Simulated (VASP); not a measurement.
A run of VASP 6.6.1:

INCAR

```
PREC = Accurate ; ENCUT = 520
EDIFF = 1E-6 ; ISMEAR = 0
SIGMA = 0.1 ; LREAL = False
LASPH = True ; NELM = 100
ALGO = Normal ; ISIF = 2
LWAVE = False ; LCHARG = True
GGA = PS ; LELF = True
LVHAR = True ; NBANDS = 44
```

Contents of KPOINTS:

```
regular mesh
0
Gamma
  6 6 6
```

File POSCAR:

```
LaGePt
1.0
   -2.1595630443      2.0119634545      7.5071757004
    2.0502816732     -2.2643584976      7.4722123493
    2.1945677814      2.2284571805     -7.4304790317
La Ge Pt
2 2 2
Direct
    0.4917869736      1.0039931927      0.4963368501
    0.7419924198      0.7535866453     -0.0040901123
    0.9122695818      0.4253353743      0.4973301061
    0.1624813363      0.1737485828     -0.0039655953
    0.0776455778      0.5899861793      0.4963310459
    0.3280002704      0.3389116514     -0.0042641137
```

Potentials or basis: VASP PAW PBE potentials, release 64 (La, Ge_d, Pt).

The run is started by

```bash
$ cat potpaw_PBE.64/La/POTCAR potpaw_PBE.64/Ge_d/POTCAR potpaw_PBE.64/Pt/POTCAR > POTCAR
$ mpirun -np 1 vasp_std > vasp.out
```

Hardware: 1 thread of Intel(R) Xeon(R) Platinum 8259CL CPU @ 2.50GHz (Skylake/Cascade Lake), on a shared host.

Question: Estimate the wall time of this run.

Answer: Run time: 35 min on 1 thread of Intel(R) Xeon(R) Platinum 8259CL CPU @ 2.50GHz (Skylake/Cascade Lake), on a shared host, peak memory 0.96 GiB. Counts: scf iterations 16, k points 112.
